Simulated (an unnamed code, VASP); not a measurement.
## MgCd2SO2: VASP beside the unnamed code

```xyz
6
Lattice="3.7331 0.0000 0.0000 0.0000 4.1421 0.0000 0.0000 0.0000 7.1279" Properties=species:S:1:pos:R:3 pbc="T T T"
Mg    1.8666    2.0710    3.5640
Cd    0.0000    0.0000    5.3249
Cd    0.0000    0.0000    1.8030
S     1.8666    2.0710    0.0000
O     1.8666    0.0000    3.5640
O     0.0000    2.0710    0.0000
```

Change from the starting cell: species swapped into the LiCa2NiN2 type (Pmmm, No. 47).

Alike in both runs: task relaxation of cell and atoms; functional PBE; k mesh 10 × 10 × 6; occupations gaussian, width 0.1 eV; no spin polarisation.

```csv
,VASP,unnamed code
version,VASP 6.6.1,unnamed code
potentials or method,"VASP PAW PBE potentials, release 64 (Mg, Cd, S, O)","scalar-relativistic, plane waves, PAW"
plane-wave cutoff (eV),600,420
valence electrons in the cell,44,68
```

```csv
,VASP,unnamed code,unnamed code less VASP
"gap on the k mesh at the Fermi level, each at its own relaxed structure (eV)",none,none,-
relaxed volume (Å³/atom),16.52,16.53,+0.003
relaxed length of the cell vector where the two differ most in proportion (Å),4.542,4.561,+0.0197
```

A gap of «none» marks a metal or a gap that the smearing closes. VASP's potentials hold 44 valence electrons a cell and the unnamed code's 68, so a difference there can come from the potentials and not from the codes.

How long it took:

- unnamed code: 21 min of wall time on 1 thread of an Intel Xeon at 2.5 GHz (Skylake/Cascade Lake), started by `dft run input.yaml --threads 1 --pin off --max-ram 2560MiB --backend cpu --events-out ev --progress --plain --runs-dir out`.

Each time is that of a single run on a host shared with other jobs, which can slow it. The unnamed code's time covers its whole relaxation, of 16 steps. The unnamed code was a development build.
